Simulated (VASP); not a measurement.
Runs of VASP 6.6.1 on Ag. The structure is that of space group Fm-3m (No. 225), or close to it. The cells are those of the table. 

```tsv
task	cell	k mesh	gap on the mesh (eV)	pressure (GPa)	relaxed volume (Å³/atom)
single point	a = 2.941 Å, angles 60.0°, 1 atom	4 × 4 × 4	none	-0.1	-
relaxation of cell and atoms	relaxed from a = 2.941 Å, angles 60.0°, 1 atom	14 × 14 × 14	none	0.0	17.83
relaxation of cell and atoms	relaxed from a = 5.354 Å, angles 60.0°, 1 atom	4 × 4 × 4	none	-0.1	17.98
single point	a = 5.354 Å, angles 60.0°, 1 atom	4 × 4 × 4	none	(a)	-
single point	a = 2.933 Å, angles 60.0°, 1 atom	14 × 14 × 14	none	-0.1	-
```

Alike in all rows: level PBE; potentials or basis VASP PAW PBE potentials, release 64 (Ag); no spin polarisation; cutoff (eV) 500; smearing gaussian 0.1 eV.

**Question.** Fill in the values left out.

**Answer.** (a) -0.8.

Caveats: some runs use coarse meshes; the volume moved by over 15 % at a fixed basis, so the end points are rough (at least some runs); the nearest neighbours stand farther apart than a usual bond (at least some runs).

A k mesh can miss the band edges, and the runs leave out spin-orbit coupling on Ag.

A gap of «none» marks levels without a gap at the run's occupations.

Wall time of the runs: PBE single point (3 runs), 4.3 to 17 s each; PBE cell relaxation (2 runs), 29 s to 2.8 min each. They ran on one MPI rank of Intel Xeon 8259CL. Launch command: `mpirun -np 1 vasp_std > vasp.out`. The times give a sense of scale, and aren't a controlled comparison. The hosts were shared with other jobs, which can slow a run.
